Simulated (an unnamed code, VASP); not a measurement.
## Two plane-wave programs on YI

```
CELL_PARAMETERS angstrom
3.95597 0.00000 0.00000
-1.97799 3.42597 0.00000
0.00000 0.00000 11.07948
ATOMIC_POSITIONS crystal
Y 0.66667 0.33333 0.62673
Y 0.33333 0.66667 0.37327
I 0.33333 0.66667 0.81998
I 0.66667 0.33333 0.18002
```

Alike in both runs: task single point; functional LDA; k mesh 7 × 7 × 3; occupations fermi-dirac, width 0.05 eV; collinear spin.

|  | VASP | unnamed code |
| --- | --- | --- |
| version | VASP 6.6.1 | unnamed code |
| potentials or method | VASP PAW LDA potentials, release 64 (Y_sv, I) | PAW with the unnamed code's default frozen-core files, scalar-relativistic |
| plane-wave cutoff (eV) | 520 | 420 |
| valence electrons in the cell | 36 | 56 |

|  | VASP | unnamed code | unnamed code less VASP |
| --- | --- | --- | --- |
| pressure (GPa) | -3.1 | -3.1 | 0.00 |
| traceless stress, the component that is largest in VASP (GPa) | 0.10 | 0.05 | -0.053 |
| rms of the force components (eV/Å) | 0.182 | 0.179 | -0.0032 |
| net moment per atom (μB) | 0.22 | 0.25 | +0.037 |
| size of the moment on the site where the two differ most (μB) | 0.25 | 0.22 | -0.022 |

LDA's correlation is that of Perdew and Zunger in VASP and of Perdew and Wang (1992) in the unnamed code. Site moments also hang on the region over which each program counts them. Atom by atom the forces differ by 0.007 eV/Å (rms over components). VASP's potentials hold 36 valence electrons a cell and the unnamed code's 56, so a difference there can come from the potentials and not from the codes.

Spin-orbit coupling is off throughout.

How long it took:

|  | VASP | unnamed code |
| --- | --- | --- |
| wall time | not given | 14 s |
| run on | 1 core | 2 threads |
| processor | AMD EPYC 7R43 (Zen 3) | Arm Neoverse V1 |
| launch command | `mpirun -np 1 vasp_std > vasp.out` | `dft run input.yaml --threads 2 --pin off --max-ram 6144MiB --backend cpu --events-out ev --progress --plain --runs-dir out` |

Each run was timed once on a host shared with other jobs, which can slow it. A run may also have computed things that aren't shown. The unnamed code was a development build. These times show the scale of the cost.
